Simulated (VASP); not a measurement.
# Si2Ni in VASP: notebook

Si2Ni is run at these levels: r2SCAN, PBE; tasks: single point.

Program: VASP 6.6.1. These are calculated values, not measurements. Logs are shortened: lines on timing, memory, paths and dates and some standing lists are left out, and cuts for length are marked.

### Step 1. The cell of the first run

The structure is cubic, space group Fm-3m (No. 225). Conventional cell: a = 5.443 Å, b = 5.443 Å, c = 5.443 Å, α = 90.00°, β = 90.00°, γ = 90.00°. Si (site symmetry -43m) has 4 Ni at 2.36 Å and 6 Si at 2.72 Å within 3.1 Å. Within 3.1 Å of Ni (site symmetry m-3m) lie 8 Si at 2.36 Å.

### Step 2. Single point, r2SCAN, collinear spin, ferromagnetic start

The input, POSCAR:

```
Si2Ni
1.0
    0.0000000000      2.7216542978      2.7216542978
    2.7216542978      0.0000000000      2.7216542978
    2.7216542978      2.7216542978      0.0000000000
Si Ni
2 1
Direct
    0.2500000000      0.2500000000      0.2500000000
    0.7500000000      0.7500000000      0.7500000000
    0.0000000000      0.0000000000      0.0000000000
```

The input, INCAR.step1:

```
ALGO     = Normal         # electronic algorithm
EDIFF    = 1E-4           # SCF threshold, eV
ENCUT    = 520            # plane-wave cutoff, eV
GGA      = PE             # functional
ISMEAR   = 0              # smearing method
ISPIN    = 2              # spin polarisation
LASPH    = T              # aspherical terms in the spheres
LCHARG   = F              # write CHGCAR
LMAXMIX  = 4              # l up to which the mixer works
LREAL    = F              # projectors in reciprocal space
LWAVE    = T              # write WAVECAR
MAGMOM   = 0 0 0.8        # initial moments
NBANDS   = 20             # bands
NELM     = 150            # most SCF steps
PREC     = Accurate       # precision mode
SIGMA    = 0.05           # smearing width, eV
```

The input, INCAR.step2:

```
ALGO     = Normal         # electronic algorithm
EDIFF    = 1E-6           # SCF threshold, eV
ENCUT    = 520            # plane-wave cutoff, eV
ISIF     = 2              # what is computed and relaxed
ISMEAR   = 0              # smearing method
ISPIN    = 2              # spin polarisation
ISTART   = 1            
LASPH    = T              # aspherical terms in the spheres
LCHARG   = F              # write CHGCAR
LMAXMIX  = 4              # l up to which the mixer works
LMIXTAU  = T            
LORBIT   = 11             # projections on sites
LREAL    = F              # projectors in reciprocal space
LWAVE    = F              # write WAVECAR
MAGMOM   = 0 0 0.8        # initial moments
METAGGA  = R2SCAN         # meta-GGA
NBANDS   = 20             # bands
NELM     = 150            # most SCF steps
PREC     = Accurate       # precision mode
SIGMA    = 0.05           # smearing width, eV
```

The input, KPOINTS:

```
k-points
0
Gamma
  12 12 12
```

Potentials or basis: VASP PAW PBE potentials, release 64 (Si, Ni).

Launch:

```console
> cat potpaw_PBE.64/Si/POTCAR potpaw_PBE.64/Ni/POTCAR > POTCAR
> cp INCAR.step1 INCAR
> mpirun -np 1 vasp_std > vasp.out
> cp INCAR.step2 INCAR
> mpirun -np 1 vasp_std > vasp.out
```

OUTCAR:

```text
EDIFF = 1E-6
   ENCUT = 520
   ISIF = 2
   ISMEAR = 0
   ISPIN = 2
   ISTART = 1
   LASPH = T
   LORBIT = 11
   LREAL = F
   METAGGA = R2SCAN
   NELM = 150
   PREC = Accurate

 ion  position               nearest neighbor table
   1  0.250  0.250  0.250-   3 2.36   3 2.36   3 2.36   3 2.36   2 2.72   2 2.72   2 2.72   2 2.72
                             2 2.72   2 2.72
   2  0.750  0.750  0.750-   3 2.36   3 2.36   3 2.36   3 2.36   1 2.72   1 2.72   1 2.72   1 2.72
                             1 2.72   1 2.72
   3  0.000  0.000  0.000-   2 2.36   2 2.36   2 2.36   1 2.36   1 2.36   1 2.36   2 2.36   1 2.36

  LATTYP: Found a face centered cubic cell.
 ALAT       =     5.4433085956

  Lattice vectors:

 A1 = (   0.0000000000,   2.7216542978,   2.7216542978)
 A2 = (   2.7216542978,   0.0000000000,   2.7216542978)
 A3 = (   2.7216542978,   2.7216542978,   0.0000000000)

Analysis of symmetry for initial positions (statically):
=====================================================================
 Subroutine PRICEL returns:
 Original cell was already a primitive cell.

 Routine SETGRP: Setting up the symmetry group for a
 face centered cubic supercell.

 Subroutine GETGRP returns: Found 48 space group operations
 (whereof 48 operations were pure point group operations)
 out of a pool of 48 trial point group operations.

The static configuration has the point symmetry O_h .

Analysis of symmetry for dynamics (positions and initial velocities):
=====================================================================
 Subroutine PRICEL returns:
 Original cell was already a primitive cell.

 Routine SETGRP: Setting up the symmetry group for a
 face centered cubic supercell.

 Subroutine GETGRP returns: Found 48 space group operations
 (whereof 48 operations were pure point group operations)
 out of a pool of 48 trial point group operations.

The dynamic configuration has the point symmetry O_h .

Analysis of structural, dynamic, and magnetic symmetry:
=====================================================================
 Subroutine PRICEL returns:
 Original cell was already a primitive cell.

 Routine SETGRP: Setting up the symmetry group for a
 face centered cubic supercell.

 Subroutine GETGRP returns: Found 48 space group operations
 (whereof 48 operations were pure point group operations)
 out of a pool of 48 trial point group operations.

The overall configuration has the point symmetry O_h .

 Subroutine INISYM returns: Found 48 space group operations
 (whereof 48 operations are pure point group operations),
 and found     1 'primitive' translations

----------------------------------------------------------------------------------------

                                     Primitive cell

  volume of cell :      40.3208

  direct lattice vectors                    reciprocal lattice vectors
     0.000000000  2.721654298  2.721654298    -0.183711796  0.183711796  0.183711796
     2.721654298  0.000000000  2.721654298     0.183711796 -0.183711796  0.183711796
     2.721654298  2.721654298  0.000000000     0.183711796  0.183711796 -0.183711796

  length of vectors
     3.849000420  3.849000420  3.849000420     0.318198165  0.318198165  0.318198165

  position of ions in fractional coordinates (direct lattice)
     0.250000000  0.250000000  0.250000000
     0.750000000  0.750000000  0.750000000
     0.000000000  0.000000000  0.000000000

  ion indices of the primitive-cell ions
   primitive index   ion index
                 1           1
                 2           2
                 3           3

----------------------------------------------------------------------------------------

 KPOINTS: k-points

Automatic generation of k-mesh.
 Grid dimensions read from file:
 generate k-points for:   12   12   12

 Generating k-lattice:

  Cartesian coordinates                     Fractional coordinates (reciprocal lattice)
    -0.015309316  0.015309316  0.015309316     0.083333333  0.000000000  0.000000000
     0.015309316 -0.015309316  0.015309316     0.000000000  0.083333333  0.000000000
     0.015309316  0.015309316 -0.015309316     0.000000000  0.000000000  0.083333333

  Length of vectors
     0.026516514  0.026516514  0.026516514

  Shift w.r.t. Gamma in fractional coordinates (k-lattice)
     0.000000000  0.000000000  0.000000000

 Subroutine IBZKPT returns following result:
 ===========================================

 Found     72 irreducible k-points:

 Following reciprocal coordinates:
            Coordinates               Weight
  0.000000  0.000000  0.000000      1.000000
  0.083333  0.000000  0.000000      8.000000
  0.166667  0.000000  0.000000      8.000000
  0.250000  0.000000  0.000000      8.000000
  0.333333  0.000000  0.000000      8.000000
  0.416667  0.000000  0.000000      8.000000
[... 16 lines left out ...]
  0.500000  0.166667  0.000000     24.000000
 -0.416667  0.166667  0.000000     24.000000
 [... further k-points ...]
   k-points           NKPTS =     72   k-points in BZ     NKDIM =     72   number of bands    NBANDS=     20
   number of dos      NEDOS =    301   number of ions     NIONS =      3
   total plane-waves  NPLWV =  27000
   dimension x,y,z NGX =    30 NGY =   30 NGZ =   30
   dimension x,y,z NGXF=    60 NGYF=   60 NGZF=   60
   ions per type =               2   1
   NGX,Y,Z   is equivalent  to a cutoff of  12.96, 12.96, 12.96 a.u.
   NGXF,Y,Z  is equivalent  to a cutoff of  25.92, 25.92, 25.92 a.u.
 SYSTEM =  unknown system
   PREC   = accura    normal or accurate (medium, high low for compatibility)
   ISTART =      1    job   : 0-new  1-cont  2-samecut
   ICHARG =      0    charge: 1-file 2-atom 10-const
   ISPIN  =      2    spin polarized calculation?
   LNONCOLLINEAR =      F non collinear calculations
   LSORBIT =      F    spin-orbit coupling
   LASPH  =      T    aspherical Exc in radial PAW
   ENCUT  =  520.0 eV  38.22 Ry    6.18 a.u.   7.16  7.16  7.16*2*pi/ulx,y,z
   NELM   =    150;   NELMIN=  2; NELMDL=  0     # of ELM steps
   EDIFF  = 0.1E-05   stopping-criterion for ELM
   LREAL  =      F    real-space projection
[... 7 lines left out ...]
   TEBEG  =    0.0;   TEEND  =   0.0 temperature during run
   PSTRESS=    0.0 pullay stress
   NELECT =      18.0000    total number of electrons
   NUPDOWN=      -1.0000    fix difference up-down
   EMIN   =  10.00;   EMAX   =-10.00  energy-range for DOS
   EFERMI =   0.00;   METHOD = LEGACY
   ISMEAR =     0;   SIGMA  =   0.05  broadening in eV -4-tet -1-fermi 0-gaus
   EFERMI_NEDOS =   21; number of points for ismear=-14 and -15
   IALGO  =     38    algorithm
   IMIX   =      4    mixing-type and parameters
     AMIX     =   0.40;   BMIX     =  1.00
     AMIX_MAG =   1.60;   BMIX_MAG =  1.00
  volume/ion in A,a.u.               =      13.44        90.70
  Fermi-wavevector in a.u.,A,eV,Ry     =   1.251188  2.364403 21.299545  1.565472
  Thomas-Fermi vector in A             =   2.385148
   LORBIT       =     11    0 simple, 1 ext, 2 COOP (PROOUT), +10 PAW based schemes
   METAGGA = R2SCAN    functional components
   LHFCALC =     F    Hartree Fock is set to
   AEXX    =    0.0000 exact exchange contribution
   IVDW    =     0    specifies the selected vdW correction
   LEPSILON=     F    determine dielectric tensor
   LRPA    =     F    only Hartree local field effects (RPA)
 spin polarized calculation
 Gauss-broadening in eV      SIGMA  =   0.05
  energy-cutoff  :      520.00
  volume of cell :       40.32
 maximum number of plane-waves:      1106
 NGX is ok and might be reduce to    30

 number of electron      17.9999991 magnetization       0.0000005

 number of electron      17.9999991 magnetization      -0.0000000

 Free energy of the ion-electron system (eV)
  ---------------------------------------------------
  ext. energy  EPLUGINS =         0.00000000
  ---------------------------------------------------
  free energy    TOTEN  =       -30.51325005 eV

  energy without entropy =      -30.51194679  energy(sigma->0) =      -30.51259842

 E-fermi :  10.1306     XC(G=0): -12.2673

 val. band max:       10.1081779068   @ k =  -0.2500   0.0833   0.0000
 cond. band min:      10.1346565146   @ k =  -0.4167   0.4167   0.0000
 fundamental gap:      0.0264786078
 Fermi energy:        10.1305714686

 spin component 1

 k-point     1 :       0.0000    0.0000    0.0000
  band No.  band energies     occupation
      1      -4.2597      1.00000
      2       4.7882      1.00000
      3       4.7882      1.00000
      4       4.7883      1.00000
      5       6.5128      1.00000
      6       6.5128      1.00000
[... 12 lines left out ...]
     19      19.9033      0.00000
     20      23.7507      0.00000
[... 507 lines left out ...]
 k-point    24 :      -0.4167    0.1667    0.0000
  band No.  band energies     occupation
      1      -0.7171      1.00000
      2       0.1851      1.00000
      3       4.5363      1.00000
      4       5.3913      1.00000
      5       5.8158      1.00000
      6       6.4687      1.00000
[... 12 lines left out ...]
     19      24.1855      0.00000
     20      24.7443      0.00000

 [... further k-points ...]

 spin component 2

 k-point     1 :       0.0000    0.0000    0.0000
  band No.  band energies     occupation
      1      -4.2597      1.00000
      2       4.7882      1.00000
      3       4.7882      1.00000
      4       4.7883      1.00000
      5       6.5128      1.00000
      6       6.5128      1.00000
[... 12 lines left out ...]
     19      19.9033      0.00000
     20      23.7507      0.00000
[... 507 lines left out ...]
 k-point    24 :      -0.4167    0.1667    0.0000
  band No.  band energies     occupation
      1      -0.7171      1.00000
      2       0.1851      1.00000
      3       4.5363      1.00000
      4       5.3913      1.00000
      5       5.8158      1.00000
      6       6.4687      1.00000
[... 12 lines left out ...]
     19      24.1855      0.00000
     20      24.7443      0.00000

 [... further k-points ...]

------------------------ aborting loop because EDIFF is reached ----------------------------------------

  FORCE on cell =-STRESS in cart. coord.  units (eV):
  Direction    XX          YY          ZZ          XY          YZ          ZX
  --------------------------------------------------------------------------------------
  -------------------------------------------------------------------------------------
  Total       -1.2921681     -1.2921681     -1.2921681      0.0000000      0.0000000     -0.0000000
  in kB      -51.3453029    -51.3453029    -51.3453029      0.0000000      0.0000000     -0.0000000
  external PRESSURE =     -51.3453029 kB  Pullay stress =       0.0000000 kB

 VOLUME and BASIS-vectors are now :
 -----------------------------------------------------------------------------
  energy-cutoff  :      520.00
  volume of cell :       40.32
      direct lattice vectors                 reciprocal lattice vectors
     0.000000000  2.721654298  2.721654298    -0.183711796  0.183711796  0.183711796
     2.721654298  0.000000000  2.721654298     0.183711796 -0.183711796  0.183711796
     2.721654298  2.721654298  0.000000000     0.183711796  0.183711796 -0.183711796

 POSITION                                       TOTAL-FORCE (eV/Angst)
 -----------------------------------------------------------------------------------
      1.36083      1.36083      1.36083        -0.000000     -0.000000      0.000000
      4.08248      4.08248      4.08248         0.000000      0.000000     -0.000000
      0.00000      0.00000      0.00000         0.000000      0.000000      0.000000
 -----------------------------------------------------------------------------------
    total drift:                                0.000000     -0.000000     -0.000000

  FREE ENERGIE OF THE ION-ELECTRON SYSTEM (eV)
  ---------------------------------------------------
  free  energy   TOTEN  =       -30.5132500510 eV

  energy  without entropy=      -30.5119467942  energy(sigma->0) =      -30.51259842

 total charge

# of ion       s       p       d       tot
------------------------------------------
    1        0.727   0.848   0.000   1.575
    2        0.727   0.848   0.000   1.575
    3        0.564   0.818   8.440   9.823
--------------------------------------------------
tot          2.018   2.514   8.440  12.972

 magnetization (x)

# of ion       s       p       d       tot
------------------------------------------
    1       -0.000  -0.000   0.000  -0.000
    2       -0.000  -0.000   0.000  -0.000
    3        0.000   0.000   0.000   0.000
--------------------------------------------------
tot         -0.000   0.000   0.000   0.000
```

Run time: 4 min. Hardware: 1 thread of Intel Xeon 6975P-C (Granite Rapids), shared host; peak memory 0.26 GiB.

What came out:

| Item | Value |
| --- | --- |
| Free energy | -30.5133 eV |
| Pressure | -5.1 GPa |
| Band gap on the k mesh | zero (filled and empty bands overlap) |
| Net moment | 0.00 μB per cell |
| Valence electrons inside the program's atomic spheres | Si 1.57; Ni 9.82 |

Caveat: the cell stands under tension; the moments typed at the start vanished in this run; the PAW data sets were made with another functional, which shifts forces and pressure a little.

### Step 3. Single point, PBE, collinear spin (atom 3 (Ni) moved 0.05 Å along z)

The input, INCAR:

```
SYSTEM = Si2Ni
  ALGO = Normal
  EDIFF = 1E-6
  ENCUT = 520
  GGA = PE
  ISIF = 2
  ISMEAR = 0
  ISPIN = 2
  LASPH = .TRUE.
  LCHARG = .FALSE.
  LMAXMIX = 4
  LORBIT = 11
  LREAL = .FALSE.
  LWAVE = .FALSE.
  MAGMOM = 0 0 0.05
  NBANDS = 20
  NELM = 150
  PREC = Accurate
  SIGMA = 0.05
```

The input, KPOINTS:

```
k-points
0
G
  12 12 12
  0 0 0
```

Edit POSCAR of step 2 so:

```diff
@@ -10,2 +10,2 @@
     0.7500000000      0.7500000000      0.7500000000
-    0.0000000000      0.0000000000      0.0000000000
+    0.0091855898      0.0091855898     -0.0091855898
```

Potentials or basis: VASP PAW PBE potentials, release 64 (Si, Ni).

Launch:

```console
> cat potpaw_PBE.64/Si/POTCAR potpaw_PBE.64/Ni/POTCAR > POTCAR
> mpirun -np 1 vasp_std > vasp.out
```

Wall time 2.1 min (1 thread of Intel Xeon 6975P-C (Granite Rapids), shared host); peak memory 0.33 GiB.

It converged, with:

```
Free energy                                           : -17.3548 eV
Pressure                                              : 0.1 GPa
Largest force                                         : 0.460 eV/Å
Band gap on the k mesh                                : zero (filled and empty bands overlap)
Net moment                                            : 0.00 μB per cell
Valence electrons inside the program's atomic spheres : Si 1.57; Ni 9.76
```

Forces in eV/Å, atoms in the order of the input:
```
Si   0.000  0.000  0.230
Si   0.000  0.000  0.230
Ni   0.000  0.000 -0.460
```

Stress tensor (GPa, compression positive):
```
 0.12  0.00  0.00
 0.00  0.12  0.00
 0.00  0.00 -0.02
```

Levels at points of the mesh, in eV from the Fermi level:
Spin up:
| k point | band 6 | band 7 | band 8 | band 9 | band 10 | band 11 | band 12 | band 13 |
| --- | --- | --- | --- | --- | --- | --- | --- | --- |
| (0.00, 0.00, 0.00) | -3.35 | -0.42 | 1.69 | 1.69 | 1.72 | 2.37 | 2.39 | 2.39 |
| (0.50, 0.00, 0.00) | -3.18 | -3.18 | -1.34 | -1.34 | 1.70 | 1.84 | 1.94 | 2.53 |
| (0.50, 0.50, 0.00) | -3.44 | -3.44 | -3.28 | -2.97 | -0.41 | 1.50 | 7.79 | 8.18 |
| (0.00, 0.50, 0.50) | -3.45 | -3.45 | -3.27 | -2.97 | -0.41 | 1.50 | 7.77 | 8.19 |
Spin down:
| k point | band 6 | band 7 | band 8 | band 9 | band 10 | band 11 | band 12 | band 13 |
| --- | --- | --- | --- | --- | --- | --- | --- | --- |
| (0.00, 0.00, 0.00) | -3.35 | -0.42 | 1.69 | 1.69 | 1.72 | 2.37 | 2.39 | 2.39 |
| (0.50, 0.00, 0.00) | -3.18 | -3.18 | -1.34 | -1.34 | 1.70 | 1.84 | 1.94 | 2.53 |
| (0.50, 0.50, 0.00) | -3.44 | -3.44 | -3.28 | -2.97 | -0.41 | 1.50 | 7.79 | 8.18 |
| (0.00, 0.50, 0.50) | -3.45 | -3.45 | -3.27 | -2.97 | -0.41 | 1.50 | 7.77 | 8.19 |

Caveat: the cell differs from its parent crystal (atom 3 (Ni) moved 0.05 Å along z).

The gap in the log of VASP goes by the Fermi energy; the results here count the filled bands.